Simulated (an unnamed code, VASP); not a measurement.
Two plane-wave programs on C

```
CELL_PARAMETERS angstrom
2.44500 0.00000 0.00000
-1.22250 2.11743 0.00000
0.00000 0.00000 6.61046
ATOMIC_POSITIONS crystal
C 0.00000 0.00000 0.25000
C 0.00000 0.00000 0.75000
C 0.33333 0.66667 0.25000
C 0.66667 0.33333 0.75000
```

Alike in both runs: task single point; functional LDA; k mesh 15 × 15 × 5; no spin polarisation.

```csv
,VASP,unnamed code
version,VASP 6.6.1,unnamed code
potentials or method,"VASP PAW LDA potentials, release 64 (C), cutoff 520 eV","plane waves (420 eV) with PAW, scalar-relativistic"
occupations,"methfessel-paxton of order 1, width 1 eV","cold, width 1 eV"
valence electrons in the cell,16,16
```

|  | VASP | unnamed code | unnamed code less VASP |
| --- | --- | --- | --- |
| pressure (GPa) | 0.7 | -0.3 | -1.02 |
| traceless stress, the component that is largest in VASP (GPa) | -0.68 | 0.50 | +1.171 |

LDA's correlation is that of Perdew and Zunger in VASP and of Perdew and Wang (1992) in the unnamed code.

Cost of the runs:

|  | VASP | unnamed code |
| --- | --- | --- |
| wall time | not given | 0.96 s |
| run on | 1 core | 2 threads |
| processor | Intel Xeon 8259CL | Arm Neoverse V1 |
| launch command | `mpirun -np 1 vasp_std > vasp.out` | `dft run input.yaml --threads 2 --pin off --max-ram 5120MiB --backend cpu --events-out ev --progress --plain --runs-dir out` |

Each time is that of a single run on a shared host, so it is rough. A run may also have computed things that aren't shown. The unnamed code was a development build.
